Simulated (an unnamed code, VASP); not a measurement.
# BaO in VASP and in the unnamed code

```
Ba O
1.0
     0.00000    2.69386    2.69386
     2.69386    0.00000    2.69386
     2.69386    2.69386    0.00000
Ba O
1 1
Direct
  0.00000 0.00000 0.00000
  0.50000 0.50000 0.50000
```

Change from the starting cell: volume scaled by 0.94.

Alike in both runs: task single point; functional LDA; k mesh 8 × 8 × 8; occupations fermi-dirac, width 0.02 eV; no spin polarisation.

```csv
,VASP,unnamed code
version,VASP 6.6.1,unnamed code
potentials or method,"VASP PAW LDA potentials, release 64 (Ba_sv, O), cutoff 600 eV","all-electron LAPW, scalar-relativistic"
```

```tsv
	VASP	unnamed code	unnamed code less VASP
gap on the k mesh at the Fermi level (eV)	1.48	1.57	+0.090
pressure (GPa)	4.8	2.3	-2.43
```

LDA's correlation is that of Perdew and Zunger in VASP and of Perdew and Wang (1992) in the unnamed code. The unnamed code ran all-electron here, and VASP with PAW potentials.

Spin-orbit coupling is off throughout.

Time and hardware:

- unnamed code: 6.4 s of wall time on 1 thread of an Intel Xeon Platinum 8488C (Sapphire Rapids), started by `dft run input.yaml --threads 1 --pin off --max-ram 3072MiB --backend cpu --events-out ev --progress --plain --runs-dir out`.

Each time is that of a single run on a shared host, so it is rough. A time includes anything else that the run computed. The unnamed code was a development build.
